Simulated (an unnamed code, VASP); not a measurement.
**One calculation of Mo, two programs**

The input INCAR:

```
  ALGO = Fast
  EDIFF = 1E-6
  ENCUT = 520
  GGA = CA
  ISIF = 2
  ISMEAR = 0
  LASPH = True
  LCHARG = True
  LELF = True
  LREAL = False
  LVHAR = True
  LWAVE = False
  NBANDS = 13
  NELM = 80
  PREC = Accurate
  SIGMA = 0.15
```

Contents of KPOINTS:

```
k-points
0
Gamma
  20 20 20
```

File POSCAR:

```
Mo
1.0
   -1.2367687023      1.7034738730      1.7268091316
    1.2367687023     -1.7034738730      1.7268091316
    1.2367687023      1.7034738730     -1.7268091316
Mo
1
Direct
    0.0000000000      0.0000000000      0.0000000000
```

Input for the unnamed code:

```yaml
crystal:
  lattice:
    - [-1.2367687023, 1.703473873, 1.7268091316]
    - [1.2367687023, -1.703473873, 1.7268091316]
    - [1.2367687023, 1.703473873, -1.7268091316]
  atoms:
    - { symbol: Mo, position: [0.0, 0.0, 0.0] }
basis:
  ecutwfc: 420
kpoints:
  mp_grid: { grid: [20, 20, 20] }
hamiltonian:
  xc: lda
  pseudopotentials: { kind: paw, paw: { folder: soft_1 } }
scf:
  occupations: { method: gaussian, width: 0.15 }
output:
  forces: true
  stress: true
  eigenvalues: true
```

Change from the starting cell: strain +e along x and -e along y -0.1500, strain +e along z and -e/2 along x and y +0.1100.

Alike in both runs: task single point; functional LDA; k mesh 20 × 20 × 20; occupations gaussian, width 0.15 eV; no spin polarisation.

|  | VASP | unnamed code |
| --- | --- | --- |
| version | VASP 6.6.1 | unnamed code |
| potentials or method | VASP PAW LDA potentials, release 64 (Mo_sv), cutoff 520 eV | scalar-relativistic, plane waves, PAW |
| valence electrons in the cell | 14 | 14 |

|  | VASP | unnamed code | unnamed code less VASP |
| --- | --- | --- | --- |
| gap on the k mesh at the Fermi level (eV) | none | none | - |
| pressure (GPa) | 25.0 | 23.6 | -1.42 |
| traceless stress, the component that is largest in VASP (GPa) | 26.93 | 26.49 | -0.431 |

LDA's correlation is that of Perdew and Zunger in VASP and of Perdew and Wang (1992) in the unnamed code. A gap of «none» marks a metal or a gap that the smearing closes.

Time and hardware:

- unnamed code: 21 s of wall time on 1 thread of an Arm Neoverse N1, started by `dft run input.yaml --threads 1 --pin off --max-ram 2048MiB --backend cpu --events-out ev --progress --plain --runs-dir out`.

Each time is that of a single run on a host shared with other jobs, which can slow it. A run may also have computed things that aren't shown. The unnamed code was a development build.
